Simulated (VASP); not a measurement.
# CuSi16 (a cell with a defect) in VASP: further runs, part 2 of 2

VASP 6.6.1.

## (3) Single point, PBE

INCAR

```
  ALGO = Normal
  EDIFF = 1E-6
  ENCUT = 520
  GGA = PE
  GGA_COMPAT = False
  ISIF = 2
  ISMEAR = 0
  LASPH = True
  LCHARG = True
  LELF = True
  LREAL = False
  LVHAR = True
  LWAVE = False
  NBANDS = 52
  NELECT = 74.0
  NELM = 120
  PREC = Accurate
  SIGMA = 0.05
```

KPOINTS

```
k-points
0
Gamma
  2 2 2
```

POSCAR

```
CuSi16
1.0
    0.0000000000      5.4300000000      5.4300000000
    5.4300000000      0.0000000000      5.4300000000
    5.4300000000      5.4300000000      0.0000000000
Si Cu
16 1
Direct
   -0.0048678637     -0.0126687845      0.0214282689
    0.1320399632      0.1248817680      0.1217970534
    0.0038437385     -0.0000879374      0.4966767035
    0.0938278085      0.1235239411      0.6511359116
    0.0058178637      0.4976453039     -0.0102173112
    0.1318145488      0.6124169429      0.1217034991
    0.0033117864      0.4915775322      0.4965114180
    0.1335454880      0.6205662983      0.6167782689
    0.5064909761     -0.0042604052     -0.0061744015
    0.6133047882      0.1221994475      0.1331156538
    0.4651702578      0.0082512891      0.5093034070
    0.6147473297      0.1283740331      0.6216716390
    0.5062490792      0.4948126151     -0.0063617864
    0.6321428177      0.6236564457      0.1109884899
    0.5081803867      0.5001930939      0.4822971455
    0.6146614180      0.6264616022      0.6213938306
    0.8360496317      0.8662956722      0.4236803867
```

Potentials or basis: VASP PAW PBE potentials, release 64 (Si, Cu).

Launch:

```console
cat potpaw_PBE.64/Si/POTCAR potpaw_PBE.64/Cu/POTCAR > POTCAR
mpirun -np 1 vasp_std > vasp.out
```

OUTCAR:

```text
EDIFF = 1E-6
   ENCUT = 520
   GGA = PE
   ISIF = 2
   ISMEAR = 0
   LASPH = True
   LREAL = False
   NELECT = 74.0
   NELM = 120
   PREC = Accurate

 ion  position               nearest neighbor table
   1  0.995  0.987  0.021-   4 2.33   2 2.36   6 2.36  10 2.40  17 2.53
   2  0.132  0.125  0.122-   5 2.34   9 2.35   3 2.35   1 2.36
   3  0.004  1.000  0.497-   4 2.32   2 2.35  17 2.38   8 2.38  12 2.44
   4  0.094  0.124  0.651-   7 2.32   3 2.32   1 2.33  11 2.33
   5  0.006  0.498  0.990-   6 2.34   2 2.34   8 2.34  14 2.34
   6  0.132  0.612  0.122-   5 2.34  13 2.35   7 2.35   1 2.36
   7  0.003  0.492  0.497-   4 2.32   6 2.35  17 2.38   8 2.38  16 2.44
   8  0.134  0.621  0.617-   5 2.34  15 2.35   3 2.38   7 2.38  17 2.69
   9  0.506  0.996  0.994-  14 2.33  12 2.34  10 2.34   2 2.35
  10  0.613  0.122  0.133-   9 2.34  13 2.34  11 2.36   1 2.40  17 2.80
  11  0.465  0.008  0.509-   4 2.33  17 2.34  10 2.36  16 2.40  12 2.40
  12  0.615  0.128  0.622-  15 2.33   9 2.34  11 2.40   3 2.44  17 2.51
  13  0.506  0.495  0.994-  14 2.33  16 2.34  10 2.34   6 2.35
  14  0.632  0.624  0.111-  15 2.33  13 2.33   9 2.33   5 2.34
  15  0.508  0.500  0.482-  14 2.33  12 2.33  16 2.33   8 2.35
  16  0.615  0.626  0.621-  15 2.33  13 2.34  11 2.40   7 2.44  17 2.52
  17  0.836  0.866  0.424-  11 2.34   3 2.38   7 2.38  12 2.51  16 2.52   1 2.53   8 2.69  10 2.80

  LATTYP: Found a face centered cubic cell.
 ALAT       =    10.8600000000

  Lattice vectors:

 A1 = (   0.0000000000,   5.4300000000,   5.4300000000)
 A2 = (   5.4300000000,   0.0000000000,   5.4300000000)
 A3 = (   5.4300000000,   5.4300000000,   0.0000000000)

Analysis of symmetry for initial positions (statically):
=====================================================================
 Subroutine PRICEL returns:
 Original cell was already a primitive cell.

 Routine SETGRP: Setting up the symmetry group for a
 face centered cubic supercell.

 Subroutine GETGRP returns: Found  1 space group operations
 (whereof  1 operations were pure point group operations)
 out of a pool of 48 trial point group operations.

The static configuration has the point symmetry C_1 .

Analysis of symmetry for dynamics (positions and initial velocities):
=====================================================================
 Subroutine PRICEL returns:
 Original cell was already a primitive cell.

 Routine SETGRP: Setting up the symmetry group for a
 face centered cubic supercell.

 Subroutine GETGRP returns: Found  1 space group operations
 (whereof  1 operations were pure point group operations)
 out of a pool of 48 trial point group operations.

The dynamic configuration has the point symmetry C_1 .

 Subroutine INISYM returns: Found  1 space group operations
 (whereof  1 operations are pure point group operations),
 and found     1 'primitive' translations

----------------------------------------------------------------------------------------

                                     Primitive cell

  volume of cell :     320.2060

  direct lattice vectors                    reciprocal lattice vectors
     0.000000000  5.430000000  5.430000000    -0.092081031  0.092081031  0.092081031
[... 75 lines left out ...]
  0.000000  0.500000  0.000000      1.000000
  0.000000  0.000000  0.500000      1.000000
  0.500000  0.500000  0.500000      1.000000
  0.500000  0.500000  0.000000      1.000000
  0.000000  0.500000  0.500000      1.000000
  0.500000  0.000000  0.500000      1.000000
   k-points           NKPTS =      8   k-points in BZ     NKDIM =      8   number of bands    NBANDS=     52
   number of dos      NEDOS =    301   number of ions     NIONS =     17
   total plane-waves  NPLWV = 216000
   dimension x,y,z NGX =    60 NGY =   60 NGZ =   60
   dimension x,y,z NGXF=   120 NGYF=  120 NGZF=  120
   ions per type =              16   1
   NGX,Y,Z   is equivalent  to a cutoff of  12.99, 12.99, 12.99 a.u.
   NGXF,Y,Z  is equivalent  to a cutoff of  25.98, 25.98, 25.98 a.u.
 SYSTEM =  unknown system
   PREC   = accura    normal or accurate (medium, high low for compatibility)
   ISTART =      0    job   : 0-new  1-cont  2-samecut
   ICHARG =      2    charge: 1-file 2-atom 10-const
   ISPIN  =      1    spin polarized calculation?
   LNONCOLLINEAR =      F non collinear calculations
   LSORBIT =      F    spin-orbit coupling
   LASPH  =      T    aspherical Exc in radial PAW
   ENCUT  =  520.0 eV  38.22 Ry    6.18 a.u.  14.28 14.28 14.28*2*pi/ulx,y,z
   NELM   =    120;   NELMIN=  2; NELMDL= -5     # of ELM steps
   EDIFF  = 0.1E-05   stopping-criterion for ELM
   LREAL  =      F    real-space projection
   EDIFFG = 0.1E-04   stopping-criterion for IOM
   NSW    =      0    number of steps for IOM
   IBRION =     -1    ionic relax: 0-MD 1-quasi-New 2-CG
   NFREE  =      0    steps in history (QN), initial steepest desc. (CG)
   ISIF   =      2    stress and relaxation
   ISYM   =      2    0-nonsym 1-usesym 2-fastsym
   POTIM  = 0.5000    time-step for ionic-motion
   TEBEG  =    0.0;   TEEND  =   0.0 temperature during run
   PSTRESS=    0.0 pullay stress
   NELECT =      74.0000    total number of electrons
   NUPDOWN=      -1.0000    fix difference up-down
   EMIN   =  10.00;   EMAX   =-10.00  energy-range for DOS
   EFERMI =   0.00;   METHOD = LEGACY
   ISMEAR =     0;   SIGMA  =   0.05  broadening in eV -4-tet -1-fermi 0-gaus
   EFERMI_NEDOS =   21; number of points for ismear=-14 and -15
   IALGO  =     38    algorithm
   IMIX   =      4    mixing-type and parameters
     AMIX     =   0.40;   BMIX     =  1.00
     AMIX_MAG =   1.60;   BMIX_MAG =  1.00
  volume/ion in A,a.u.               =      18.84       127.11
  Fermi-wavevector in a.u.,A,eV,Ry     =   1.004636  1.898488 13.732283  1.009294
  Thomas-Fermi vector in A             =   2.137265
   LORBIT       =      0    0 simple, 1 ext, 2 COOP (PROOUT), +10 PAW based schemes
   GGA     = PE    functional components
   LHFCALC =     F    Hartree Fock is set to
   AEXX    =    0.0000 exact exchange contribution
   IVDW    =     0    specifies the selected vdW correction
   LEPSILON=     F    determine dielectric tensor
   LRPA    =     F    only Hartree local field effects (RPA)
 non-spin polarized calculation
 Gauss-broadening in eV      SIGMA  =   0.05
  energy-cutoff  :      520.00
  volume of cell :      320.21
 maximum number of plane-waves:      8646
 NGX is ok and might be reduce to    60

 number of electron      74.0000001 magnetization

 Free energy of the ion-electron system (eV)
  ---------------------------------------------------
  ext. energy  EPLUGINS =         0.00000000
  ---------------------------------------------------
  free energy    TOTEN  =       -94.21195151 eV

  energy without entropy =      -94.21192361  energy(sigma->0) =      -94.21193756

 E-fermi :   6.3826     XC(G=0):  -9.6080

 val. band max:        6.2649489363   @ k =   0.0000   0.0000   0.0000
 cond. band min:       6.5001581040   @ k =   0.0000   0.0000   0.0000
 fundamental gap:      0.2352091678
 Fermi energy:         6.3825537411

 k-point     1 :       0.0000    0.0000    0.0000
  band No.  band energies     occupation
      1      -5.8943      2.00000
      2      -3.5351      2.00000
      3      -3.5140      2.00000
      4      -3.4834      2.00000
      5      -3.4675      2.00000
      6      -2.0328      2.00000
[... 405 lines left out ...]
     48      10.4863      0.00000
     49      10.5285      0.00000
 [bands above 49 left out]

------------------------ aborting loop because EDIFF is reached ----------------------------------------

  FORCE on cell =-STRESS in cart. coord.  units (eV):
  Direction    XX          YY          ZZ          XY          YZ          ZX
  --------------------------------------------------------------------------------------
  -------------------------------------------------------------------------------------
  Total       -1.4521312     -2.0752861     -1.4845849     -0.1352385      0.1551139      0.4320736
  in kB       -7.2658589    -10.3838661     -7.4282437     -0.6766771      0.7761255      2.1619161
  external PRESSURE =      -8.3593229 kB  Pullay stress =       0.0000000 kB

 VOLUME and BASIS-vectors are now :
 -----------------------------------------------------------------------------
  energy-cutoff  :      520.00
  volume of cell :      320.21
      direct lattice vectors                 reciprocal lattice vectors
     0.000000000  5.430000000  5.430000000    -0.092081031  0.092081031  0.092081031
     5.430000000  0.000000000  5.430000000     0.092081031 -0.092081031  0.092081031
     5.430000000  5.430000000  0.000000000     0.092081031  0.092081031 -0.092081031

 POSITION                                       TOTAL-FORCE (eV/Angst)
 -----------------------------------------------------------------------------------
      5.47756      5.51992     10.76478        -0.013645     -0.007582      0.001403
      1.33947      1.37834      1.39509         0.008234     -0.002545     -0.009898
      8.12648      2.71783      5.45039         0.009292      0.018749      0.017441
      4.20640      4.04515      1.18022        -0.003834     -0.008360     -0.001573
      8.07673      5.40611      2.73381        -0.007067      0.004121      0.002118
      3.98627      1.37660      4.04118         0.017293     -0.006328      0.001449
[... 9 lines left out ...]
      6.77586      6.71178      6.73930         0.007683     -0.007671      0.009732
      7.00457      6.84033      9.24374        -0.002284      0.014574     -0.004969
 -----------------------------------------------------------------------------------
    total drift:                               -0.000523      0.000147      0.000446

  FREE ENERGIE OF THE ION-ELECTRON SYSTEM (eV)
  ---------------------------------------------------
  free  energy   TOTEN  =       -94.2119515138 eV

  energy  without entropy=      -94.2119236084  energy(sigma->0) =      -94.21193756
```

Run time: 5 min. Hardware: 1 thread of Intel Xeon 8481C, shared host; peak memory 0.54 GiB.

What came out:

```
Free energy   : -94.2120 eV
Largest force : 0.035 eV/Å
```

Forces in eV/Å, atoms in the order of the input:
```
Si  -0.014 -0.008  0.001
Si   0.008 -0.003 -0.010
Si   0.009  0.019  0.017
Si  -0.004 -0.008 -0.002
Si  -0.007  0.004  0.002
Si   0.017 -0.006  0.001
Si  -0.022  0.027 -0.002
Si   0.001 -0.018 -0.004
Si   0.007 -0.011  0.002
Si  -0.001  0.018  0.004
Si   0.012 -0.010 -0.007
Si  -0.012 -0.007 -0.001
Si  -0.004 -0.008 -0.007
Si  -0.003  0.000  0.007
Si   0.006  0.004 -0.008
Si   0.008 -0.008  0.010
Cu  -0.002  0.015 -0.005
```

Levels at points of the mesh, in eV from the Fermi level:
```csv
k point,band 34,band 35,band 36,band 37,band 38,band 39,band 40,band 41
"(0.00, 0.00, 0.00)",-0.89,-0.63,-0.19,-0.12,0.12,0.54,0.61,0.63
"(0.50, 0.00, 0.00)",-0.93,-0.88,-0.76,-0.76,0.47,1.22,1.33,1.35
"(0.00, 0.50, 0.00)",-0.91,-0.84,-0.81,-0.69,0.57,1.13,1.31,1.33
"(0.00, 0.00, 0.50)",-0.89,-0.86,-0.70,-0.55,0.55,1.04,1.32,1.36
"(0.50, 0.50, 0.50)",-0.91,-0.83,-0.81,-0.70,0.57,1.13,1.31,1.33
"(0.50, 0.50, 0.00)",-1.53,-1.43,-1.41,-0.98,0.67,1.06,2.01,2.08
"(0.00, 0.50, 0.50)",-1.53,-1.43,-1.41,-0.97,0.66,1.06,2.01,2.08
"(0.50, 0.00, 0.50)",-1.49,-1.48,-1.40,-1.02,0.68,1.04,2.02,2.06
```

Caveat: the k points lie up to 0.50 Å⁻¹ apart; the cell carries a net charge on a neutralising background, which shifts energy and pressure; the cell is charged against a uniform background, so pressure and absolute levels hang on convention.
